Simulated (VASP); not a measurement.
# GaCo (Pm-3m) in VASP: settings compared

Aim: see how the results for GaCo move with the level of theory and the settings. Levels: r2SCAN+U, revPBE+U, PBE+U. Tasks: single point, relaxation of cell and atoms.

Program: VASP 6.6.1. These are calculated values, not measurements. Logs are shortened: lines on timing, memory, paths and dates and some standing lists are left out, and cuts for length are marked.

## (1) The cell of the first run

It takes space group Pm-3m (No. 221, cubic). Conventional cell: a = 2.897 Å, b = 2.897 Å, c = 2.897 Å, α = 90.00°, β = 90.00°, γ = 90.00°. Within 3.3 Å of Ga (site symmetry m-3m) lie 8 Co at 2.51 Å and 6 Ga at 2.90 Å. Co (site symmetry m-3m) has 8 Ga at 2.51 Å and 6 Co at 2.90 Å within 3.3 Å.

## (2) Single point, r2SCAN+U, collinear spin, ferromagnetic start

Input file POSCAR:

```
GaCo
1.0
    2.8970601581      0.0000000000      0.0000000000
    0.0000000000      2.8970601581      0.0000000000
    0.0000000000      0.0000000000      2.8970601581
Ga Co
1 1
Direct
    0.5000000000      0.5000000000      0.5000000000
    0.0000000000      0.0000000000      0.0000000000
```

Input file INCAR.step1:

```
  PREC = Accurate
  ENCUT = 520
  ISMEAR = -5
  SIGMA = 0.05
  LREAL = F
  LASPH = T
  NELM = 150
  ISPIN = 2
  MAGMOM = 0 2
  LMAXMIX = 4
  LDAU = T
  LDAUTYPE = 2
  LDAUL = -1 2
  LDAUU = 0 6.2
  LDAUJ = 0 0
  NBANDS = 22
  GGA = PE
  ALGO = Normal
  EDIFF = 1E-4
  LWAVE = T
  LCHARG = F
```

Input file INCAR.step2:

```
  PREC = Accurate
  ENCUT = 520
  EDIFF = 1E-6
  ISMEAR = -5
  SIGMA = 0.05
  LREAL = F
  LASPH = T
  NELM = 150
  ALGO = Normal
  ISIF = 2
  LWAVE = F
  LCHARG = F
  ISPIN = 2
  MAGMOM = 0 2
  LORBIT = 11
  LMAXMIX = 4
  LDAU = T
  LDAUTYPE = 2
  LDAUL = -1 2
  LDAUU = 0 6.2
  LDAUJ = 0 0
  LDAUPRINT = 1
  METAGGA = R2SCAN
  LMIXTAU = T
  NBANDS = 22
  ISTART = 1
```

Input file KPOINTS:

```
regular mesh
0
Gamma
  9 9 9
```

Potentials or basis: VASP PAW PBE potentials, release 64 (Ga_d, Co).

Started as:

```bash
> cat potpaw_PBE.64/Ga_d/POTCAR potpaw_PBE.64/Co/POTCAR > POTCAR
> cp INCAR.step1 INCAR
> mpirun -np 1 vasp_std > vasp.out
> cp INCAR.step2 INCAR
> mpirun -np 1 vasp_std > vasp.out
```

OUTCAR:

```text
PREC = Accurate
   ENCUT = 520
   EDIFF = 1E-6
   ISMEAR = -5
   LREAL = F
   LASPH = T
   NELM = 150
   ISIF = 2
   ISPIN = 2
   LORBIT = 11
   METAGGA = R2SCAN
   ISTART = 1

 ion  position               nearest neighbor table
   1  0.500  0.500  0.500-   2 2.51   2 2.51   2 2.51   2 2.51   2 2.51   2 2.51   2 2.51   2 2.51

   2  0.000  0.000  0.000-   1 2.51   1 2.51   1 2.51   1 2.51   1 2.51   1 2.51   1 2.51   1 2.51

  LATTYP: Found a simple cubic cell.
 ALAT       =     2.8970601581

  Lattice vectors:

 A1 = (   2.8970601581,   0.0000000000,   0.0000000000)
 A2 = (   0.0000000000,   2.8970601581,   0.0000000000)
 A3 = (   0.0000000000,   0.0000000000,   2.8970601581)

Analysis of symmetry for initial positions (statically):
=====================================================================
 Subroutine PRICEL returns:
 Original cell was already a primitive cell.

 Routine SETGRP: Setting up the symmetry group for a
 simple cubic supercell.

 Subroutine GETGRP returns: Found 48 space group operations
 (whereof 48 operations were pure point group operations)
 out of a pool of 48 trial point group operations.

The static configuration has the point symmetry O_h .

Analysis of symmetry for dynamics (positions and initial velocities):
=====================================================================
 Subroutine PRICEL returns:
 Original cell was already a primitive cell.

 Routine SETGRP: Setting up the symmetry group for a
 simple cubic supercell.

 Subroutine GETGRP returns: Found 48 space group operations
 (whereof 48 operations were pure point group operations)
 out of a pool of 48 trial point group operations.

The dynamic configuration has the point symmetry O_h .

Analysis of structural, dynamic, and magnetic symmetry:
=====================================================================
 Subroutine PRICEL returns:
 Original cell was already a primitive cell.

 Routine SETGRP: Setting up the symmetry group for a
 simple cubic supercell.

 Subroutine GETGRP returns: Found 48 space group operations
 (whereof 48 operations were pure point group operations)
 out of a pool of 48 trial point group operations.

The overall configuration has the point symmetry O_h .

 Subroutine INISYM returns: Found 48 space group operations
 (whereof 48 operations are pure point group operations),
 and found     1 'primitive' translations

----------------------------------------------------------------------------------------

                                     Primitive cell

  volume of cell :      24.3149

  direct lattice vectors                    reciprocal lattice vectors
     2.897060158  0.000000000  0.000000000     0.345177506  0.000000000  0.000000000
     0.000000000  2.897060158  0.000000000     0.000000000  0.345177506  0.000000000
     0.000000000  0.000000000  2.897060158     0.000000000  0.000000000  0.345177506

  length of vectors
     2.897060158  2.897060158  2.897060158     0.345177506  0.345177506  0.345177506

  position of ions in fractional coordinates (direct lattice)
     0.500000000  0.500000000  0.500000000
     0.000000000  0.000000000  0.000000000

  ion indices of the primitive-cell ions
   primitive index   ion index
                 1           1
                 2           2

----------------------------------------------------------------------------------------

 KPOINTS: regular mesh

Automatic generation of k-mesh.
 Grid dimensions read from file:
 generate k-points for:    9    9    9

 Generating k-lattice:

  Cartesian coordinates                     Fractional coordinates (reciprocal lattice)
     0.038353056  0.000000000  0.000000000     0.111111111  0.000000000  0.000000000
     0.000000000  0.038353056  0.000000000     0.000000000  0.111111111  0.000000000
     0.000000000  0.000000000  0.038353056     0.000000000  0.000000000  0.111111111

  Length of vectors
     0.038353056  0.038353056  0.038353056

  Shift w.r.t. Gamma in fractional coordinates (k-lattice)
     0.000000000  0.000000000  0.000000000

 TETIRR: Found    353 inequivalent tetrahedra from     4374

 Subroutine IBZKPT returns following result:
 ===========================================

 Found     35 irreducible k-points:

 Following reciprocal coordinates:
            Coordinates               Weight
  0.000000  0.000000  0.000000      1.000000
  0.111111  0.000000  0.000000      6.000000
  0.222222  0.000000  0.000000      6.000000
  0.333333  0.000000  0.000000      6.000000
  0.444444  0.000000  0.000000      6.000000
  0.111111  0.111111  0.000000     12.000000
[... 16 lines left out ...]
  0.333333  0.333333  0.111111     24.000000
  0.444444  0.333333  0.111111     48.000000
 [... further k-points ...]
   k-points           NKPTS =     35   k-points in BZ     NKDIM =     35   number of bands    NBANDS=     22
   number of dos      NEDOS =    301   number of ions     NIONS =      2
   total plane-waves  NPLWV =  13824
   dimension x,y,z NGX =    24 NGY =   24 NGZ =   24
   dimension x,y,z NGXF=    48 NGYF=   48 NGZF=   48
   ions per type =               1   1
   NGX,Y,Z   is equivalent  to a cutoff of  13.77, 13.77, 13.77 a.u.
   NGXF,Y,Z  is equivalent  to a cutoff of  27.54, 27.54, 27.54 a.u.
 SYSTEM =  unknown system
   PREC   = accura    normal or accurate (medium, high low for compatibility)
   ISTART =      1    job   : 0-new  1-cont  2-samecut
   ICHARG =      0    charge: 1-file 2-atom 10-const
   ISPIN  =      2    spin polarized calculation?
   LNONCOLLINEAR =      F non collinear calculations
   LSORBIT =      F    spin-orbit coupling
   LASPH  =      T    aspherical Exc in radial PAW
   ENCUT  =  520.0 eV  38.22 Ry    6.18 a.u.   5.39  5.39  5.39*2*pi/ulx,y,z
   NELM   =    150;   NELMIN=  2; NELMDL=  0     # of ELM steps
   EDIFF  = 0.1E-05   stopping-criterion for ELM
   LREAL  =      F    real-space projection
   EDIFFG = 0.1E-04   stopping-criterion for IOM
   NSW    =      0    number of steps for IOM
   IBRION =     -1    ionic relax: 0-MD 1-quasi-New 2-CG
   NFREE  =      0    steps in history (QN), initial steepest desc. (CG)
   ISIF   =      2    stress and relaxation
   ISYM   =      2    0-nonsym 1-usesym 2-fastsym
   POTIM  = 0.5000    time-step for ionic-motion
   TEBEG  =    0.0;   TEEND  =   0.0 temperature during run
   PSTRESS=    0.0 pullay stress
   NELECT =      22.0000    total number of electrons
   NUPDOWN=      -1.0000    fix difference up-down
   EMIN   =  10.00;   EMAX   =-10.00  energy-range for DOS
   EFERMI =   0.00;   METHOD = LEGACY
   ISMEAR =    -5;   SIGMA  =   0.05  broadening in eV -4-tet -1-fermi 0-gaus
   EFERMI_NEDOS =   21; number of points for ismear=-14 and -15
   IALGO  =     38    algorithm
   IMIX   =      4    mixing-type and parameters
     AMIX     =   0.40;   BMIX     =  1.00
     AMIX_MAG =   1.60;   BMIX_MAG =  1.00
  volume/ion in A,a.u.               =      12.16        82.04
  Fermi-wavevector in a.u.,A,eV,Ry     =   1.583403  2.992198 34.112064  2.507166
  Thomas-Fermi vector in A             =   2.683179
   LORBIT       =     11    0 simple, 1 ext, 2 COOP (PROOUT), +10 PAW based schemes
 LDA+U is selected, type is set to LDAUTYPE =  2
   angular momentum for each species LDAUL =    -1    2
   U (eV)           for each species LDAUU =   0.0  6.2
   J (eV)           for each species LDAUJ =   0.0  0.0
   METAGGA = R2SCAN    functional components
   LHFCALC =     F    Hartree Fock is set to
   AEXX    =    0.0000 exact exchange contribution
   IVDW    =     0    specifies the selected vdW correction
   LEPSILON=     F    determine dielectric tensor
   LRPA    =     F    only Hartree local field effects (RPA)
 spin polarized calculation
 Fermi weights with tetrahedron method with Bloechl corrections
  energy-cutoff  :      520.00
  volume of cell :       24.31
 maximum number of plane-waves:       691
 NGX is ok and might be reduce to    24

atom =   2  type =  2  l = 2

 onsite density matrix

spin component  1

  0.9291 -0.0000  0.0000  0.0000  0.0000
 -0.0000  0.9291 -0.0000  0.0000 -0.0000
  0.0000 -0.0000  0.9634 -0.0000 -0.0000
  0.0000  0.0000 -0.0000  0.9291  0.0000
  0.0000 -0.0000 -0.0000  0.0000  0.9634

spin component  2

  0.8997 -0.0000  0.0000  0.0000 -0.0000
 -0.0000  0.8997  0.0000 -0.0000  0.0000
  0.0000  0.0000  0.0444  0.0000  0.0000
  0.0000 -0.0000  0.0000  0.8997 -0.0000
 -0.0000  0.0000  0.0000 -0.0000  0.0444

 occupancies and eigenvectors

  o =  0.0444  v =  0.0000  0.0000  0.0000  0.0000  0.0000  0.0000 -0.0000  0.9998  0.0000 -0.0173      0.0000  0.0000  0.0000  0.0000  0.0000  0.0000  0.0000  0.0000  0.0000  0.0000
  o =  0.0444  v =  0.0000  0.0000  0.0000  0.0000  0.0000  0.0000  0.0000  0.0173  0.0000  0.9998      0.0000  0.0000  0.0000  0.0000  0.0000  0.0000  0.0000  0.0000  0.0000  0.0000
  o =  0.8997  v =  0.0000  0.0000  0.0000  0.0000  0.0000  0.0000 -0.3630  0.0000 -0.9318  0.0000      0.0000  0.0000  0.0000  0.0000  0.0000  0.0000  0.0000  0.0000  0.0000  0.0000
  o =  0.8997  v =  0.0000  0.0000  0.0000  0.0000  0.0000  1.0000  0.0000  0.0000  0.0000  0.0000      0.0000  0.0000  0.0000  0.0000  0.0000  0.0000  0.0000  0.0000  0.0000  0.0000
  o =  0.8997  v =  0.0000  0.0000  0.0000  0.0000  0.0000  0.0000 -0.9318  0.0000  0.3630 -0.0000      0.0000  0.0000  0.0000  0.0000  0.0000  0.0000  0.0000  0.0000  0.0000  0.0000
  o =  0.9291  v =  0.0000  0.9621 -0.0000  0.2727 -0.0000  0.0000  0.0000  0.0000  0.0000  0.0000      0.0000  0.0000  0.0000  0.0000  0.0000  0.0000  0.0000  0.0000  0.0000  0.0000
  o =  0.9291  v =  1.0000  0.0000  0.0000  0.0000  0.0000  0.0000  0.0000  0.0000  0.0000  0.0000      0.0000  0.0000  0.0000  0.0000  0.0000  0.0000  0.0000  0.0000  0.0000  0.0000
  o =  0.9291  v =  0.0000 -0.2727  0.0000  0.9621  0.0000  0.0000  0.0000  0.0000  0.0000  0.0000      0.0000  0.0000  0.0000  0.0000  0.0000  0.0000  0.0000  0.0000  0.0000  0.0000
  o =  0.9634  v =  0.0000  0.0000  0.0309  0.0000  0.9995  0.0000  0.0000  0.0000  0.0000  0.0000      0.0000  0.0000  0.0000  0.0000  0.0000  0.0000  0.0000  0.0000  0.0000  0.0000
  o =  0.9634  v =  0.0000 -0.0000 -0.9995  0.0000  0.0309  0.0000  0.0000  0.0000  0.0000  0.0000      0.0000  0.0000  0.0000  0.0000  0.0000  0.0000  0.0000  0.0000  0.0000  0.0000

 number of electron      22.0000016 magnetization       1.9319467

 Free energy of the ion-electron system (eV)
  ---------------------------------------------------
  ext. energy  EPLUGINS =         0.00000000
  ---------------------------------------------------
  free energy    TOTEN  =       -21.45533219 eV

  energy without entropy =      -21.45533219  energy(sigma->0) =      -21.45533219

 E-fermi :  10.5717     XC(G=0): -14.3314

 val. band max:       11.0972180860   @ k =   0.3333   0.3333   0.3333
 cond. band min:      10.3400328489   @ k =   0.4444   0.4444   0.2222
 fundamental gap:     -0.7571852371
 Fermi energy:        10.5717014777

 spin component 1

 k-point     1 :       0.0000    0.0000    0.0000
  band No.  band energies     occupation
      1      -6.0454      1.00000
      2      -6.0454      1.00000
      3      -5.6846      1.00000
      4      -5.6846      1.00000
      5      -5.6846      1.00000
      6      -3.0622      1.00000
[... 574 lines left out ...]
      6       1.6725      1.00000
[... 14 lines left out ...]
     21      33.1130      0.00000
     22      34.8163      0.00000

 [... further k-points ...]

 spin component 2

 k-point     1 :       0.0000    0.0000    0.0000
  band No.  band energies     occupation
      1      -6.0137      1.00000
      2      -6.0137      1.00000
      3      -5.6814      1.00000
      4      -5.6814      1.00000
      5      -5.6814      1.00000
      6      -3.0298      1.00000
[... 574 lines left out ...]
      6       1.9068      1.00000
[... 14 lines left out ...]
     21      33.6890      0.00000
     22      35.5963      0.00000

 [... further k-points ...]

------------------------ aborting loop because EDIFF is reached ----------------------------------------

  FORCE on cell =-STRESS in cart. coord.  units (eV):
  Direction    XX          YY          ZZ          XY          YZ          ZX
  --------------------------------------------------------------------------------------
  -------------------------------------------------------------------------------------
  Total        3.0276242      3.0276242      3.0276242     -0.0000000     -0.0000000     -0.0000000
  in kB      199.4986728    199.4986728    199.4986728     -0.0000000     -0.0000000     -0.0000000
  external PRESSURE =     199.4986728 kB  Pullay stress =       0.0000000 kB

 VOLUME and BASIS-vectors are now :
 -----------------------------------------------------------------------------
  energy-cutoff  :      520.00
  volume of cell :       24.31
      direct lattice vectors                 reciprocal lattice vectors
     2.897060158  0.000000000  0.000000000     0.345177506  0.000000000  0.000000000
     0.000000000  2.897060158  0.000000000     0.000000000  0.345177506  0.000000000
     0.000000000  0.000000000  2.897060158     0.000000000  0.000000000  0.345177506

 POSITION                                       TOTAL-FORCE (eV/Angst)
 -----------------------------------------------------------------------------------
      1.44853      1.44853      1.44853         0.000000      0.000000      0.000000
      0.00000      0.00000      0.00000         0.000000      0.000000      0.000000
 -----------------------------------------------------------------------------------
    total drift:                                0.000000      0.000000     -0.000000

  FREE ENERGIE OF THE ION-ELECTRON SYSTEM (eV)
  ---------------------------------------------------
  free  energy   TOTEN  =       -21.4553321890 eV

  energy  without entropy=      -21.4553321890  energy(sigma->0) =      -21.45533219

 total charge

# of ion       s       p       d       tot
------------------------------------------
    1        0.846   0.930  10.033  11.809
    2        0.419   0.525   7.471   8.415
--------------------------------------------------
tot          1.265   1.455  17.504  20.224

 magnetization (x)

# of ion       s       p       d       tot
------------------------------------------
    1        0.005  -0.028  -0.008  -0.031
    2        0.018   0.021   1.923   1.962
--------------------------------------------------
tot          0.023  -0.006   1.915   1.932
```

Run time: 72 s. Hardware: 1 thread of AMD EPYC 9R45 (Zen 5), shared host; peak memory 0.15 GiB.

Results:

| Item | Value |
| --- | --- |
| Free energy | -21.4553 eV |
| Pressure | 19.9 GPa |
| Net moment | 1.93 μB per cell |
| Site moments | Ga -0.03; Co +1.96 μB |
| Valence electrons inside the program's atomic spheres | Ga 11.81; Co 8.41 |

Levels at points of the mesh, in eV from the Fermi level:
Spin up:
```
           k point  band 8  band 9  band 10  band 11  band 12  band 13  band 14  band 15  band 16  band 17
(0.00, 0.00, 0.00)   -7.77   -5.06    -5.06    -5.06     4.26     4.26     4.26     8.48     8.48    11.57
```
Spin down:
```csv
k point,band 6,band 7,band 8,band 9,band 10,band 11,band 12,band 13,band 14,band 15
"(0.00, 0.00, 0.00)",-13.60,-3.81,-3.81,-3.81,0.88,0.88,4.26,4.26,4.26,12.09
```

Eigenvalues of the final occupation matrices:
```csv
site,spin,trace,eigenvalues
site 2 d,1,4.71,0.93 0.93 0.93 0.96 0.96
site 2 d,2,2.79,0.04 0.04 0.90 0.90 0.90
```

Caveat: the cell stands under pressure; the PAW data sets were made with another functional, which shifts forces and pressure a little; the U is typed as a test and isn't derived for this compound; tetrahedron occupations give inexact forces and stress in metals. The state reached can hang on the start; a lower one may exist.

## (3) Single point, r2SCAN+U, collinear spin, ferromagnetic start

This run uses another cell than the first one, of 12.40 Å³/atom.

Input file POSCAR:

```
GaCo
1.0
    2.9158727642      0.0000000000      0.0000000000
    0.0000000000      2.9158727642      0.0000000000
    0.0000000000      0.0000000000      2.9158727642
Ga Co
1 1
Direct
    0.5000000000      0.5000000000      0.5000000000
    0.0000000000      0.0000000000      0.0000000000
```

Input file INCAR.step1:

```
SYSTEM = GaCo
PREC = Accurate ; ENCUT = 520
ISMEAR = -5 ; SIGMA = 0.05
LREAL = .False. ; LASPH = .True.
NELM = 150 ; ISPIN = 2
MAGMOM = 0 2 ; LMAXMIX = 4
LDAU = .True. ; LDAUTYPE = 2
LDAUL = -1 2 ; LDAUU = 0 6.2
LDAUJ = 0 0 ; NBANDS = 22
GGA = PE ; ALGO = Normal
EDIFF = 1E-4 ; LWAVE = .True.
LCHARG = .False.
```

Input file INCAR.step2:

```
SYSTEM = GaCo
PREC = Accurate ; ENCUT = 520
EDIFF = 1E-6 ; ISMEAR = -5
SIGMA = 0.05 ; LREAL = .False.
LASPH = .True. ; NELM = 150
ALGO = Normal ; ISIF = 2
LWAVE = .False. ; LCHARG = .False.
ISPIN = 2 ; MAGMOM = 0 2
LORBIT = 11 ; LMAXMIX = 4
LDAU = .True. ; LDAUTYPE = 2
LDAUL = -1 2 ; LDAUU = 0 6.2
LDAUJ = 0 0 ; LDAUPRINT = 1
METAGGA = R2SCAN ; LMIXTAU = .True.
NBANDS = 22 ; ISTART = 1
```

Input file KPOINTS:

```
Automatic mesh
0
Gamma
  9 9 9
  0 0 0
```

Potentials or basis: VASP PAW PBE potentials, release 64 (Ga_d, Co).

Started as:

```bash
> cat potpaw_PBE.64/Ga_d/POTCAR potpaw_PBE.64/Co/POTCAR > POTCAR
> cp INCAR.step1 INCAR
> mpirun -np 1 vasp_std > vasp.out
> cp INCAR.step2 INCAR
> mpirun -np 1 vasp_std > vasp.out
```

Wall time 81 s (1 thread of AMD EPYC 9R45 (Zen 5), shared host); peak memory 0.15 GiB.

It converged, with:

| Quantity | Value |
| --- | --- |
| Free energy | -21.5125 eV |
| Pressure | 16.8 GPa |
| Net moment | 1.95 μB per cell |
| Site moments | Ga -0.03; Co +1.98 μB |
| Valence electrons inside the program's atomic spheres | Ga 11.78; Co 8.38 |

Levels at points of the mesh, in eV from the Fermi level:
Spin up:
| k point | band 8 | band 9 | band 10 | band 11 | band 12 | band 13 | band 14 | band 15 | band 16 | band 17 |
| --- | --- | --- | --- | --- | --- | --- | --- | --- | --- | --- |
| (0.00, 0.00, 0.00) | -7.69 | -5.03 | -5.03 | -5.03 | 4.20 | 4.20 | 4.20 | 8.41 | 8.41 | 11.24 |
Spin down:
| k point | band 7 | band 8 | band 9 | band 10 | band 11 | band 12 | band 13 | band 14 |
| --- | --- | --- | --- | --- | --- | --- | --- | --- |
| (0.00, 0.00, 0.00) | -3.76 | -3.76 | -3.76 | 1.00 | 1.01 | 4.20 | 4.20 | 4.20 |

Eigenvalues of the final occupation matrices:
```csv
site,spin,trace,eigenvalues
site 2 d,1,4.72,0.93 0.93 0.93 0.96 0.96
site 2 d,2,2.78,0.04 0.04 0.90 0.90 0.90
```

Caveat: the cell stands under pressure; the PAW data sets were made with another functional, which shifts forces and pressure a little; the U is typed as a test and isn't derived for this compound; tetrahedron occupations give inexact forces and stress in metals. The state reached can hang on the start; a lower one may exist.

[end of part 1 of 2]
